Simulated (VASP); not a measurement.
Set up this calculation in VASP 6.6.1, as the native input.

| Quantity | Value |
| --- | --- |
| Task | relaxation of the atoms |
| Functional | PBE |
| Potentials or basis | VASP PAW PBE potentials, release 64 (Sr_sv, Ti_sv, O) |
| Cutoff | 520 eV |
| k mesh | 6 × 6 × 6 |
| Occupations | gaussian, width 0.05 eV |
| Spin | no spin polarisation |
| Hubbard terms | Ti d U = 4.0 eV |
| Dipole correction | no |
| Further INCAR settings | ALGO = Normal; EDIFF = 1e-07; IBRION = 2; EDIFFG = -0.01; NSW = 100 |

The structure of SrTiO3 lies in POSCAR:

```
SrTiO3
1.0
    3.9471047620      0.0000000000      0.0000000000
    0.0000000000      3.9471047620      0.0000000000
    0.0000000000      0.0000000000      3.9471047620
Sr Ti O
1 1 3
Direct
   -0.0101140640     -0.0181158283     -0.0180181791
    0.5632721257      0.4997125846      0.5194609738
   -0.0139374521      0.6081247119      0.5685929998
    0.5243685523     -0.0691663790      0.4162036995
    0.4364108382      0.4794449108      0.0137605059
```

One way to write it, as run:

INCAR

```
SYSTEM = SrTiO3
PREC = Accurate
ENCUT = 520
EDIFF = 1E-7
ISMEAR = 0
SIGMA = 0.05
LREAL = .False.
LASPH = .True.
NELM = 150
ALGO = Normal
ISIF = 2
LWAVE = .False.
LCHARG = .False.
LMAXMIX = 4
LDAU = .True.
LDAUTYPE = 2
LDAUL = -1 2 -1
LDAUU = 0 4 0
LDAUJ = 0 0 0
LDAUPRINT = 1
GGA = PE
IBRION = 2
NSW = 100
EDIFFG = -0.01
KPAR = 4
```

KPOINTS

```
regular mesh
0
Gamma
  6 6 6
  0 0 0
```

Potentials or basis: VASP PAW PBE potentials, release 64 (Sr_sv, Ti_sv, O).

Launch:

```console
$ cat potpaw_PBE.64/Sr_sv/POTCAR potpaw_PBE.64/Ti_sv/POTCAR potpaw_PBE.64/O/POTCAR > POTCAR
$ mpirun -np 4 vasp_std > vasp.out
```

It gave:

The energy gained by relaxing is 487.5 meV/atom and the ionic steps are 20. The pressure after relaxing is 2.7 GPa. The largest force after relaxing is 0.006 eV/Å and the band gap on the k mesh is 2.31 eV (least direct gap 2.74 eV).

Run time: 12 min on 4 MPI ranks on Intel(R) Xeon(R) Platinum 8259CL CPU @ 2.50GHz (Skylake/Cascade Lake) (shared host), peak memory 0.31 GiB a rank.
